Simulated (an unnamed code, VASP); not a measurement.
Two plane-wave programs on SrTe

```
Sr Te
1.0
     0.00000    3.27630    3.27630
     3.27630    0.00000    3.27630
     3.27630    3.27630    0.00000
Sr Te
1 1
Direct
  0.00000 0.00000 0.00000
  0.50000 0.50000 0.50000
```

Alike in both runs: task single point; functional LDA; k mesh 7 × 7 × 7; no spin polarisation.

|  | VASP | unnamed code |
| --- | --- | --- |
| version | VASP 6.6.1 | unnamed code |
| potentials or method | VASP PAW LDA potentials, release 64 (Sr_sv, Te), cutoff 500 eV | PAW plane waves |
| occupations | methfessel-paxton of order 1, width 0.0102 eV | cold, width 0.0102 eV |
| valence electrons in the cell | 16 | 26 |

```tsv
	VASP	unnamed code	unnamed code less VASP
gap on the k mesh at the Fermi level (eV)	1.49	1.53	+0.038
pressure (GPa)	-0.3	-0.5	-0.17
```

LDA's correlation is that of Perdew and Zunger in VASP and of Perdew and Wang (1992) in the unnamed code. VASP's potentials hold 16 valence electrons a cell and the unnamed code's 26, so a difference there can come from the potentials and not from the codes.

Spin-orbit coupling is off throughout.
